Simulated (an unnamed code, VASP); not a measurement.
**CsBr in VASP and in the unnamed code**

```
CELL_PARAMETERS angstrom
4.28600 0.00000 0.00000
0.00000 4.28600 0.00000
0.00000 0.00000 4.28600
ATOMIC_POSITIONS crystal
Cs 0.00377 0.99772 0.00244
Br 0.49373 0.50380 0.49593
```

Alike in both runs: task single point; functional PBE; k mesh 3 × 3 × 3; occupations fermi-dirac, width 0.05 eV; no spin polarisation.

```csv
,VASP,unnamed code
version,VASP 6.6.1,unnamed code
potentials or method,"VASP PAW PBE potentials, release 64 (Cs_sv, Br), cutoff 500 eV","plane waves, PAW"
valence electrons in the cell,16,16
```

```csv
,VASP,unnamed code,unnamed code less VASP
rms of the force components (eV/Å),0.029,0.029,-0.0007
```

Atom by atom the forces differ by 0.001 eV/Å (rms over components). The functional is the same, so the differences come from potentials, cutoffs and numerics.

The k mesh is coarse, so the values compare programs but aren't converged. Neither program's run includes spin-orbit coupling.

Cost of the runs:

- unnamed code: 1.3 s of wall time on 1 thread of an Arm Neoverse V2.

Each run was timed once on a shared host, so it is rough. A run may also have computed things that aren't shown. The unnamed code was a development build. These times show the scale of the cost.
